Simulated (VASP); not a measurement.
TiTe:

```
Ti Te
1.0
     0.00000    3.05007    3.05007
     3.05007    0.00000    3.05007
     3.05007    3.05007    0.00000
Ti Te
1 1
Direct
  0.50000 0.50000 0.50000
  0.00000 0.00000 0.00000
```

```yaml
Program: VASP 6.6.1
Task: relaxation of cell and atoms
Functional: PBEsol
Potentials_or_basis: VASP PAW PBE potentials, release 64 (Ti_sv, Te)
Cutoff: 500 eV
k_mesh: 8 × 8 × 8
Occupations: fermi-dirac, width 0.05 eV
Spin: no spin polarisation
```

At the start: pressure -13.1 GPa; volume 28.37 Å³/atom.

Task: How do energy, volume and symmetry change on relaxing?

Result: Over 3 steps the energy falls by 358.6 meV/atom and the volume is 21.56 Å³/atom (-24.0 %); space group Fm-3m (No. 225, to 0.05 Å).

The path:
```tsv
step	energy change (eV)	largest force (eV/Å)	pressure (GPa)	volume (Å³)
1	0.0000	0.0000	-13.06	56.75
2	-0.6351	0.0000	8.49	39.79
3	-0.7171	0.0000	0.03	43.13
```

Final structure:
```cif
data_structure
_symmetry_space_group_name_H-M 'P 1'
_symmetry_Int_Tables_number 1
_cell_length_a 3.9363
_cell_length_b 3.9363
_cell_length_c 3.9363
_cell_angle_alpha 60.000
_cell_angle_beta 60.000
_cell_angle_gamma 60.000
_cell_volume 43.13
loop_
_atom_site_label
_atom_site_type_symbol
_atom_site_fract_x
_atom_site_fract_y
_atom_site_fract_z
_atom_site_occupancy
Ti1 Ti 0.50000 0.50000 0.50000 1
Te1 Te 0.00000 0.00000 0.00000 1
```

Caveat: the volume moved by over 15 % at a fixed basis, so the end points are rough; the PAW data sets were made with another functional, which shifts forces and pressure a little.

The PBEsol cell relaxation behind this (2 atoms in its input) took 36 s on one MPI rank of Intel Xeon Platinum 8488C (Sapphire Rapids). Command: `mpirun -np 1 vasp_std > vasp.out`. The host was shared, so the time is rough.
